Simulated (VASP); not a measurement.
Hf8CuO16 (a cell with a defect): single point with PBE

The system is Hf8CuO16 (a cell with a defect).

```
CELL_PARAMETERS angstrom
0.00000 5.06907 5.10110
5.29363 0.00000 5.10110
5.29363 5.06907 0.00000
ATOMIC_POSITIONS crystal
Hf 0.25704 0.03439 0.01068
Hf 0.72968 0.49946 0.52515
Hf 0.29480 0.48448 0.96634
Hf 0.80595 0.96973 0.48827
Hf 0.25596 0.04008 0.48826
Hf 0.74483 0.54559 0.97846
Hf 0.29294 0.48837 0.45197
Hf 0.76523 0.04493 0.93146
O 0.04158 0.34267 0.04814
O 0.48470 0.76151 0.61192
O 0.41377 0.38374 0.70587
O 0.90463 0.02481 0.14905
O 0.11276 0.40943 0.33824
O 0.61856 0.89991 0.84957
O 0.35645 0.65979 0.08608
O 0.87387 0.15028 0.57943
O 0.17104 0.87475 0.37548
O 0.66311 0.37855 0.88440
O 0.42922 0.11091 0.12886
O 0.92726 0.62169 0.62623
O 0.15935 0.14672 0.74080
O 0.61743 0.56320 0.28791
O 0.04345 0.76968 0.86857
O 0.51684 0.19535 0.40119
Cu 0.96914 0.72491 0.20316
```

```yaml
Program: VASP 6.6.1
Task: single point
Functional: PBE
Potentials_or_basis: VASP PAW PBE potentials, release 64 (Hf_pv, O, Cu)
Cutoff: 520 eV
k_mesh: 1 × 1 × 1
Occupations: fermi-dirac, width 0.01 eV
Spin: collinear spin
Starting_moments: "[0.0, 0.05, 0.0, 0.02, 0.01, 0.02, 0.0, 0.05, 0.0, 0.0, 0.01, 0.07, 0.03, 0.0, 0.01, 0.01, 0.0, 0.01, 0.0, 0.0, 0.0, 0.02, 0.01, 0.01, 0.13] μB"
Fixed_moment: 1 μB
```

* Pressure: 4.7 GPa
* Largest force: 0.113 eV/Å
* Net moment: 1.00 μB per cell
* Site moments: Hf +0.01, +0.14, +0.04, +0.03, +0.11 (each value once); O +0.00, +0.06, +0.03, -0.00, +0.01 (each value once); Cu +0.19 μB
* Valence electrons inside the program's atomic spheres: Hf 8.29, 8.52, 8.44, 8.40, 8.34, 8.37, 8.27, 8.49; O 5.09, 5.11, 5.08, 5.14, 5.15, 5.12, 5.07, 5.10, 5.05 (each value once); Cu 10.26

Forces in eV/Å, atoms in the order of the input:
```
Hf   0.071 -0.018 -0.015
Hf   0.042 -0.009 -0.100
Hf  -0.048 -0.002 -0.019
Hf  -0.014  0.023  0.043
Hf   0.046 -0.006  0.038
Hf   0.022 -0.035  0.001
Hf  -0.088  0.039  0.025
Hf  -0.020 -0.045  0.045
O   -0.055 -0.027  0.026
O   -0.064 -0.070 -0.004
O    0.065 -0.047  0.035
O    0.070  0.019  0.024
O   -0.048  0.101 -0.017
O   -0.014  0.044  0.003
O   -0.012  0.041 -0.024
O    0.041  0.028 -0.040
O    0.023 -0.061  0.009
O   -0.031 -0.038 -0.009
O   -0.015 -0.043  0.014
O    0.045 -0.028  0.029
O   -0.069  0.060  0.006
O   -0.044  0.025 -0.011
O    0.040  0.037 -0.009
O    0.075  0.029 -0.016
Cu  -0.017 -0.019 -0.035
```

Stress tensor (GPa, compression positive):
```
 4.95 -0.03 -0.09
-0.03  1.44 -5.16
-0.09 -5.16  7.71
```

Run time: 3.2 min on 1 thread of Intel(R) Xeon(R) Processor (Emerald Rapids), on a shared host, peak memory 0.53 GiB.

Caveat: the k points lie up to 1.06 Å⁻¹ apart, too coarse for converged energies, forces and pressures; the total moment is fixed, so each spin has its own Fermi level and the state may be an excited one.
